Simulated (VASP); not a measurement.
Here is a VASP 6.6.1 calculation.

INCAR

```
SYSTEM = Si30B
ALGO = Normal
EDIFF = 1E-6
ENCUT = 420
GGA = PE
GGA_COMPAT = .FALSE.
ISIF = 2
ISMEAR = -1
ISPIN = 2
LASPH = .TRUE.
LCHARG = .TRUE.
LELF = .TRUE.
LORBIT = 11
LREAL = Auto
LVHAR = .TRUE.
LWAVE = .FALSE.
MAGMOM = 0.01 0.01 0.01 0.01 0.02 0.01 0.01 0.01 0 0 0.01 0.01 0.01 0.02 0 0.01 0.02 0.02 0.01 0.01 0.02 0.02 0.07 0.02 0.01 0 0 0.01 0.01 0.02 0.04
NBANDS = 86
NELM = 200
NUPDOWN = 1.0
PREC = Accurate
SIGMA = 0.01
```

Contents of KPOINTS:

```
k-points
0
G
  1 1 1
  0 0 0
```

Contents of POSCAR:

```
Si30B
1.0
   -5.4697269700      5.4697269700      5.4697269700
    5.4697269700     -5.4697269700      5.4697269700
    5.4697269700      5.4697269700     -5.4697269700
Si B
30 1
Direct
   -0.0053702531     -0.0029802694      0.2519857925
    0.0079419474      0.2534336987      0.0235565217
   -0.0048186013      0.4868477720      0.7436713654
   -0.0081246520      0.7359751237      0.4998590698
    0.2510347430     -0.0001071622     -0.0021314672
    0.2425354881      0.2448487029      0.7477516807
    0.2515706985      0.7515719423      0.2428696478
    0.5085109987      0.0084974935      0.7568111499
    0.4937770604      0.2723324229      0.5000041513
    0.5037430762      0.4965336447      0.2716177078
    0.4841529428      0.7299679058     -0.0236940841
    0.7462132970     -0.0043875344      0.4999399664
    0.7514453769      0.2431239852      0.2562217771
    0.7532460021      0.5021240050      0.0021065870
    0.7322213280      0.7249052809      0.7283400154
   -0.0028664790     -0.0101543765      0.4998561085
    0.0253617822      0.2729037210      0.3000150710
    0.0036975596      0.4938777657      0.0031671321
   -0.0023311881      0.7399459905      0.7517239666
    0.2485267891      0.0075762000      0.2520955083
    0.2528259935      0.2566448166      0.0111067950
    0.2253156964      0.4728163069      0.6999840943
    0.2491958634      0.8000713118      0.4998294573
    0.5004400573     -0.0091783559     -0.0033372506
    0.4964877876      0.2554775072      0.7479443097
    0.4948762211      0.7356866055      0.2427462699
    0.7520184234     -0.0071293822      0.7571120507
    0.7372818790      0.2452924269      0.4999570327
    0.7457122937      0.4880792965      0.2480833453
    0.7414411964      0.7454585360     -0.0112692598
    0.5624885301      0.4984443613      0.4999572698
```

Potentials or basis: VASP PAW PBE potentials, release 64 (Si, B).

The run is started by

```sh
$ cat potpaw_PBE.64/Si/POTCAR potpaw_PBE.64/B/POTCAR > POTCAR
$ mpirun -np 1 vasp_gam > vasp.out
```

Problem. Estimate the largest force.

Solution. 0.031 eV/Å.

Problem. What does it give for the pressure?

Solution. -2.3 GPa.

Forces in eV/Å, atoms in the order of the input:
```
Si   0.007  0.013  0.006
Si   0.007 -0.001  0.017
Si  -0.001 -0.006  0.000
Si  -0.008  0.010  0.003
Si   0.001  0.004  0.002
Si  -0.011 -0.002  0.008
Si  -0.004  0.004 -0.012
Si   0.002  0.004 -0.010
Si  -0.010  0.011  0.011
Si  -0.011 -0.011  0.002
Si  -0.007  0.002  0.018
Si   0.009 -0.009 -0.012
Si   0.006 -0.001  0.003
Si  -0.006 -0.002 -0.008
Si   0.011  0.004 -0.002
Si   0.004 -0.003 -0.011
Si  -0.018 -0.022 -0.013
Si   0.015 -0.011 -0.001
Si   0.011 -0.006  0.004
Si  -0.001  0.000 -0.001
Si   0.000 -0.002 -0.001
Si   0.021  0.014 -0.014
Si   0.001 -0.002  0.012
Si   0.008 -0.011 -0.008
Si  -0.003 -0.004  0.003
Si  -0.002  0.005  0.003
Si  -0.011  0.009  0.003
Si  -0.013  0.011  0.001
Si   0.008 -0.007  0.008
Si  -0.002  0.002  0.008
B   -0.002  0.006 -0.019
```

Caveat: the k points lie up to 0.81 Å⁻¹ apart, too coarse for converged energies, forces and pressures; the total moment is fixed, so each spin has its own Fermi level and the state may be an excited one.

Timing: the PBE single point behind this (31 atoms in its input) took 4.3 min (wall time) on one MPI rank of Intel Xeon 8481C. The host was shared with other jobs.
